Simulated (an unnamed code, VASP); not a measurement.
One calculation of VN2, two programs

```
V N
1.0
    -2.19202    2.19918    2.48066
     2.15573   -2.21829    2.46583
     2.16030    2.18657   -2.49716
V N
2 4
Cartesian
  -0.0818 -0.1203 1.2033
  -0.0581 -0.0786 3.7104
  2.6242 0.4463 -0.0065
  1.5948 0.4979 2.5060
  -0.5885 1.6545 2.4138
  0.5059 1.6598 -0.0740
```

Change from the starting cell: all atoms moved at random (sigma 0.04 Å), cell strained at random (1 %).

Alike in both runs: task single point; functional PBE; k mesh 10 × 10 × 10; occupations gaussian, width 0.1 eV; no spin polarisation.

|  | VASP | unnamed code |
| --- | --- | --- |
| version | VASP 6.6.1 | unnamed code |
| potentials or method | VASP PAW PBE potentials, release 64 (V_sv, N), cutoff 520 eV | scalar-relativistic, plane waves, PAW |
| valence electrons in the cell | 46 | 46 |

|  | VASP | unnamed code | unnamed code less VASP |
| --- | --- | --- | --- |
| gap on the k mesh at the Fermi level (eV) | none | none | - |
| pressure (GPa) | -3.7 | -4.4 | -0.69 |
| traceless stress, the component that is largest in VASP (GPa) | 7.01 | 7.05 | +0.045 |
| rms of the force components (eV/Å) | 1.153 | 1.151 | -0.0025 |

Atom by atom the forces differ by 0.018 eV/Å (rms over components). A gap of «none» marks a metal or a gap that the smearing closes. The functional is the same, so the differences come from potentials, cutoffs and numerics.

How long it took:

- unnamed code: 77 s of wall time on 1 thread of an Intel Xeon Platinum 8259CL (Skylake/Cascade Lake), started by `dft run input.yaml --threads 1 --pin off --max-ram 2560MiB --backend cpu --events-out ev --progress --plain --runs-dir out`.

Each run was timed once on a host shared with other jobs, which can slow it. A run may also have computed things that aren't shown. The unnamed code was a development build. These times show the scale of the cost.
